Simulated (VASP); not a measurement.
# PrMo2 (P4/mmm) in VASP: further runs

PrMo2 is run at these levels: PBE; tasks: single point, relaxation of cell and atoms.

Program: VASP 6.6.1. These are calculated values, not measurements. Logs are shortened: lines on timing, memory, paths and dates and some standing lists are left out, and cuts for length are marked.

### Step 1. The cell of the first run

The structure is tetragonal, space group P4/mmm (No. 123). The conventional cell has a = 3.019 Å, b = 3.019 Å, c = 7.330 Å, α = 90.00°, β = 90.00°, γ = 90.00°. Within 4.0 Å of Pr (site symmetry 4/mmm) lie 4 Pr at 3.02 Å and 8 Mo at 3.35 Å. Within 2.9 Å of Mo (site symmetry 4mm) lie 1 Mo at 2.18 Å.

The cell was generated, and may not be a known phase.

### Step 2. Single point, PBE

INCAR reads:

```
PREC = Accurate
ENCUT = 500
EDIFF = 1E-6
ISMEAR = 0
SIGMA = 0.1
LREAL = F
LASPH = T
NELM = 200
ALGO = Normal
ISIF = 2
LWAVE = F
LCHARG = F
GGA = PE
NBANDS = 26
GGA_COMPAT = F
LMAXMIX = 6
```

KPOINTS reads:

```
regular mesh
0
Gamma
  16 16 6
```

POSCAR reads:

```
PrMo2
1.0
    3.0194387975      0.0000000000      0.0000000000
    0.0000000000      3.0194387975      0.0000000000
    0.0000000000      0.0000000000      7.3295037852
Pr Mo
1 2
Direct
    0.0000000000      0.0000000000      0.0000000000
    0.5000000000      0.5000000000      0.6485624176
    0.5000000000      0.5000000000      0.3514375824
```

Potentials or basis: VASP PAW PBE potentials, release 64 (Pr_3, Mo_sv), 4f in core.

The run is started by

```sh
cat potpaw_PBE.64/Pr_3/POTCAR potpaw_PBE.64/Mo_sv/POTCAR > POTCAR
mpirun -np 1 vasp_std > vasp.out
```

OUTCAR:

```text
PREC = Accurate
   ENCUT = 500
   EDIFF = 1E-6
   ISMEAR = 0
   LREAL = F
   LASPH = T
   NELM = 200
   ISIF = 2
   GGA = PE

 ion  position               nearest neighbor table
   1  0.000  0.000  0.000-   2 3.35   3 3.35   2 3.35   3 3.35   2 3.35   3 3.35   2 3.35   3 3.35

   2  0.500  0.500  0.649-   3 2.18   1 3.35   1 3.35   1 3.35   1 3.35
   3  0.500  0.500  0.351-   2 2.18   1 3.35   1 3.35   1 3.35   1 3.35

  LATTYP: Found a simple tetragonal cell.
 ALAT       =     3.0194387975
 C/A-ratio  =     2.4274390961

  Lattice vectors:

 A1 = (   3.0194387975,   0.0000000000,   0.0000000000)
 A2 = (   0.0000000000,   3.0194387975,   0.0000000000)
 A3 = (   0.0000000000,   0.0000000000,   7.3295037852)

Analysis of symmetry for initial positions (statically):
=====================================================================
 Subroutine PRICEL returns:
 Original cell was already a primitive cell.

 Routine SETGRP: Setting up the symmetry group for a
 simple tetragonal supercell.

 Subroutine GETGRP returns: Found 16 space group operations
 (whereof 16 operations were pure point group operations)
 out of a pool of 16 trial point group operations.

The static configuration has the point symmetry D_4h.

Analysis of symmetry for dynamics (positions and initial velocities):
=====================================================================
 Subroutine PRICEL returns:
 Original cell was already a primitive cell.

 Routine SETGRP: Setting up the symmetry group for a
 simple tetragonal supercell.

 Subroutine GETGRP returns: Found 16 space group operations
 (whereof 16 operations were pure point group operations)
 out of a pool of 16 trial point group operations.

The dynamic configuration has the point symmetry D_4h.

 Subroutine INISYM returns: Found 16 space group operations
 (whereof 16 operations are pure point group operations),
 and found     1 'primitive' translations

----------------------------------------------------------------------------------------

                                     Primitive cell

  volume of cell :      66.8232

  direct lattice vectors                    reciprocal lattice vectors
     3.019438797  0.000000000  0.000000000     0.331187372  0.000000000  0.000000000
[... 72 lines left out ...]
   total plane-waves  NPLWV =  31104
   dimension x,y,z NGX =    24 NGY =   24 NGZ =   54
   dimension x,y,z NGXF=    48 NGYF=   48 NGZF=  108
   ions per type =               1   2
   NGX,Y,Z   is equivalent  to a cutoff of  13.21, 13.21, 12.25 a.u.
   NGXF,Y,Z  is equivalent  to a cutoff of  26.43, 26.43, 24.50 a.u.
 SYSTEM =  unknown system
   PREC   = accura    normal or accurate (medium, high low for compatibility)
   ISTART =      0    job   : 0-new  1-cont  2-samecut
   ICHARG =      2    charge: 1-file 2-atom 10-const
   ISPIN  =      1    spin polarized calculation?
   LNONCOLLINEAR =      F non collinear calculations
   LSORBIT =      F    spin-orbit coupling
   LASPH  =      T    aspherical Exc in radial PAW
   ENCUT  =  500.0 eV  36.75 Ry    6.06 a.u.   5.51  5.51 13.36*2*pi/ulx,y,z
   NELM   =    200;   NELMIN=  2; NELMDL= -5     # of ELM steps
   EDIFF  = 0.1E-05   stopping-criterion for ELM
   LREAL  =      F    real-space projection
[... 7 lines left out ...]
   TEBEG  =    0.0;   TEEND  =   0.0 temperature during run
   PSTRESS=    0.0 pullay stress
   NELECT =      39.0000    total number of electrons
   NUPDOWN=      -1.0000    fix difference up-down
   EMIN   =  10.00;   EMAX   =-10.00  energy-range for DOS
   EFERMI =   0.00;   METHOD = LEGACY
   ISMEAR =     0;   SIGMA  =   0.10  broadening in eV -4-tet -1-fermi 0-gaus
   EFERMI_NEDOS =   21; number of points for ismear=-14 and -15
   IALGO  =     38    algorithm
   IMIX   =      4    mixing-type and parameters
     AMIX     =   0.40;   BMIX     =  1.00
     AMIX_MAG =   1.60;   BMIX_MAG =  1.00
  volume/ion in A,a.u.               =      22.27       150.31
  Fermi-wavevector in a.u.,A,eV,Ry     =   1.368109  2.585351 25.466326  1.871722
  Thomas-Fermi vector in A             =   2.494102
   LORBIT       =      0    0 simple, 1 ext, 2 COOP (PROOUT), +10 PAW based schemes
   GGA     = PE    functional components
   LHFCALC =     F    Hartree Fock is set to
   AEXX    =    0.0000 exact exchange contribution
   IVDW    =     0    specifies the selected vdW correction
   LEPSILON=     F    determine dielectric tensor
   LRPA    =     F    only Hartree local field effects (RPA)
 non-spin polarized calculation
 Gauss-broadening in eV      SIGMA  =   0.10
  energy-cutoff  :      500.00
  volume of cell :       66.82
 maximum number of plane-waves:      1727
 NGX is ok and might be reduce to    24

 number of electron      39.0000007 magnetization

 Free energy of the ion-electron system (eV)
  ---------------------------------------------------
  ext. energy  EPLUGINS =         0.00000000
  ---------------------------------------------------
  free energy    TOTEN  =       -23.37582464 eV

  energy without entropy =      -23.35590819  energy(sigma->0) =      -23.36586642

 E-fermi :   7.2607     XC(G=0): -11.4644

 val. band max:        7.2566258672   @ k =   0.3125   0.0000   0.5000
 cond. band min:       7.2681045470   @ k =   0.1250   0.0625   0.3333
 fundamental gap:      0.0114786798
 Fermi energy:         7.2606725452

 k-point     1 :       0.0000    0.0000    0.0000
  band No.  band energies     occupation
      1     -53.5571      2.00000
      2     -52.9983      2.00000
      3     -28.9879      2.00000
      4     -28.6646      2.00000
      5     -27.3587      2.00000
      6     -27.3587      2.00000
[... 685 lines left out ...]
     25      10.5297      0.00000
     26      12.1703      0.00000

 [... further k-points ...]
[... 5 lines left out ...]
  --------------------------------------------------------------------------------------
  -------------------------------------------------------------------------------------
  Total       -0.0152703     -0.0152703      0.6560549      0.0000000      0.0000000      0.0000000
  in kB       -0.3661270     -0.3661270     15.7298187      0.0000000      0.0000000      0.0000000
  external PRESSURE =       4.9991882 kB  Pullay stress =       0.0000000 kB

 VOLUME and BASIS-vectors are now :
 -----------------------------------------------------------------------------
  energy-cutoff  :      500.00
  volume of cell :       66.82
      direct lattice vectors                 reciprocal lattice vectors
     3.019438797  0.000000000  0.000000000     0.331187372  0.000000000  0.000000000
     0.000000000  3.019438797  0.000000000     0.000000000  0.331187372  0.000000000
     0.000000000  0.000000000  7.329503785     0.000000000  0.000000000  0.136434884

 POSITION                                       TOTAL-FORCE (eV/Angst)
 -----------------------------------------------------------------------------------
      0.00000      0.00000      0.00000         0.000000     -0.000000      0.000000
      1.50972      1.50972      4.75364         0.000000      0.000000      0.292642
      1.50972      1.50972      2.57586        -0.000000     -0.000000     -0.292642
 -----------------------------------------------------------------------------------
    total drift:                                0.000000     -0.000000      0.000000

  FREE ENERGIE OF THE ION-ELECTRON SYSTEM (eV)
  ---------------------------------------------------
  free  energy   TOTEN  =       -23.3758246447 eV

  energy  without entropy=      -23.3559081874  energy(sigma->0) =      -23.36586642
```

OSZICAR:

```text
N       E                     dE             d eps       ncg     rms          rms(c)
DAV:   1     0.408768995025E+03    0.40877E+03   -0.22701E+04  9360   0.144E+03
DAV:   2    -0.121730278203E+02   -0.42094E+03   -0.41472E+03 10754   0.439E+02
DAV:   3    -0.258691331318E+02   -0.13696E+02   -0.13342E+02 14734   0.705E+01
DAV:   4    -0.261805042183E+02   -0.31137E+00   -0.30959E+00 11832   0.828E+00
DAV:   5    -0.261878265027E+02   -0.73223E-02   -0.73152E-02 13298   0.111E+00    0.190E+01
DAV:   6    -0.268467047503E+02   -0.65888E+00   -0.55456E+01 12050   0.249E+01    0.855E+00
DAV:   7    -0.234393862659E+02    0.34073E+01   -0.18461E+01 11444   0.130E+01    0.522E+00
DAV:   8    -0.234043294936E+02    0.35057E-01   -0.93080E-01 14672   0.455E+00    0.154E+00
DAV:   9    -0.233773055854E+02    0.27024E-01   -0.24256E-01 11746   0.184E+00    0.572E-01
DAV:  10    -0.233758326108E+02    0.14730E-02   -0.19183E-02 12558   0.621E-01    0.185E-01
DAV:  11    -0.233758681648E+02   -0.35554E-04   -0.11267E-03 11988   0.191E-01    0.561E-02
DAV:  12    -0.233758289967E+02    0.39168E-04   -0.40865E-04 12454   0.108E-01    0.175E-02
DAV:  13    -0.233758257561E+02    0.32406E-05   -0.22063E-05 11800   0.285E-02    0.859E-03
DAV:  14    -0.233758246274E+02    0.11287E-05   -0.38485E-06  9288   0.963E-03    0.244E-03
DAV:  15    -0.233758246447E+02   -0.17241E-07   -0.33297E-07  5566   0.385E-03
   1 F= -.23375825E+02 E0= -.23365866E+02  d E =-.199165E-01
```

stdout:

```text
POSCAR found type information on POSCAR PrMo
 POSCAR found :  2 types and       3 ions
 scaLAPACK will be used
 LDA part: xc-table for (Slater+PW92), standard interpolation
 POSCAR, INCAR and KPOINTS ok, starting setup
 FFT: planning ... GRIDC
 FFT: planning ... GRID_SOFT
 FFT: planning ... GRID
 WAVECAR not read
 entering main loop
```

It took 6.3 min on 1 thread of AMD EPYC 7R43 (Zen 3), shared host; peak memory 0.35 GiB.

What came out:

- Free energy: -23.3758 eV
- Pressure: 0.5 GPa
- Largest force: 0.293 eV/Å
- Band gap on the k mesh: zero (an odd number of electrons rules out a gap without spin polarisation)

Forces on the atoms (eV/Å):
```
Pr   0.000  0.000  0.000
Mo   0.000  0.000  0.293
Mo   0.000  0.000 -0.293
```

Stress tensor (GPa, compression positive):
```
-0.04  0.00  0.00
 0.00 -0.04  0.00
 0.00  0.00  1.57
```

Caveat: spin-orbit coupling is left out, which moves the levels of the heavy elements; the 4f electrons are frozen in the core, so they carry no moment and show no levels.

### Step 3. Relaxation of cell and atoms, PBE

INCAR reads:

```
SYSTEM = PrMo2
ALGO = Normal
EDIFF = 1E-7
EDIFFG = -0.01
ENCUT = 500
GGA = PE
GGA_COMPAT = .False.
IBRION = 2
ISIF = 3
ISMEAR = 0
LASPH = .True.
LCHARG = .False.
LMAXMIX = 6
LREAL = .False.
LWAVE = .False.
NELM = 200
NELMIN = 4
NSW = 100
PREC = Accurate
SIGMA = 0.1
```

KPOINTS reads:

```
k-points
0
Gamma
  16 16 6
  0 0 0
```

POSCAR reads:

```
PrMo2
1.0
    3.0189133881      0.0000000000      0.0000000000
    0.0000000000      3.0189133881      0.0000000000
    0.0000000000      0.0000000000      7.3208691409
Pr Mo
1 2
Direct
    0.0000000000      0.0000000000      0.0000000000
    0.5000000000      0.5000000000      0.6492742204
    0.5000000000      0.5000000000      0.3507257796
```

Potentials or basis: VASP PAW PBE potentials, release 64 (Pr_3, Mo_sv), 4f in core.

The run is started by

```sh
cat potpaw_PBE.64/Pr_3/POTCAR potpaw_PBE.64/Mo_sv/POTCAR > POTCAR
mpirun -np 1 vasp_std > vasp.out
```

Run time: 32 min. Hardware: 1 thread of AMD EPYC 7R43 (Zen 3), shared host; peak memory 0.34 GiB.

Results (log left out):

```
Free energy                           : -23.3785 eV
Relaxed volume                        : 22.25 Å³/atom
Relaxed cell                          : a = 3.013 Å, b = 3.013 Å, c = 7.350 Å, α = 90.00°, β = 90.00°, γ = 90.00°
Space group after relaxing (to 0.1 Å) : P4/mmm (No. 123)
Energy gained by relaxing             : 0.4 meV/atom
Ionic steps                           : 8
Pressure after relaxing               : 0.0 GPa
Largest force after relaxing          : 0.008 eV/Å
Band gap on the k mesh                : zero (an odd number of electrons rules out a gap without spin polarisation)
```

Forces in eV/Å, atoms in the order of the input:
```
Pr   0.000  0.000  0.000
Mo   0.000  0.000 -0.008
Mo   0.000  0.000  0.008
```

The path:
```
step  energy change (eV)  largest force (eV/Å)  pressure (GPa)  volume (Å³)
   1              0.0000                0.1468            0.40        66.72
   2              0.0036                0.3228           -1.26        67.26
   3             -0.0009                0.0040           -0.12        66.88
   4             -0.0010                0.0126           -0.01        66.76
   5             -0.0010                0.0164            0.05        66.70
   6             -0.0010                0.0158            0.04        66.71
   7             -0.0011                0.0111            0.00        66.73
   8             -0.0011                0.0080           -0.02        66.74
```

Final structure:
```yaml
crystal:
  lattice:
    - [3.01342, 0.00000, 0.00000]
    - [0.00000, 3.01342, 0.00000]
    - [0.00000, 0.00000, 7.35001]
  atoms:
    - { symbol: Pr, position: [0.00000, 0.00000, 0.00000] }
    - { symbol: Mo, position: [0.50000, 0.50000, 0.64942] }
    - { symbol: Mo, position: [0.50000, 0.50000, 0.35058] }
```

Levels at points of the mesh, in eV from the Fermi level:
| k point | band 18 | band 19 | band 20 | band 21 | band 22 | band 23 |
| --- | --- | --- | --- | --- | --- | --- |
| (0.00, 0.00, 0.00) | -0.97 | -0.64 | -0.64 | -0.32 | 1.36 | 1.83 |
| (0.50, 0.00, 0.00) | -0.47 | -0.19 | 0.26 | 0.30 | 0.32 | 1.16 |
| (0.50, 0.50, 0.00) | -1.34 | -1.34 | -0.24 | 3.15 | 3.25 | 3.87 |
| (0.00, 0.00, 0.50) | -1.88 | -0.76 | -0.76 | -0.55 | 1.94 | 2.00 |
| (0.50, 0.00, 0.50) | -0.38 | 0.18 | 0.38 | 0.88 | 1.04 | 1.27 |
| (0.50, 0.50, 0.50) | -1.58 | 0.69 | 0.69 | 0.99 | 0.99 | 3.25 |

Caveat: spin-orbit coupling is left out, which moves the levels of the heavy elements; the 4f electrons are frozen in the core, so they carry no moment and show no levels. Spin polarisation is off, so any magnetic state and its effect on volume and gap are missing.
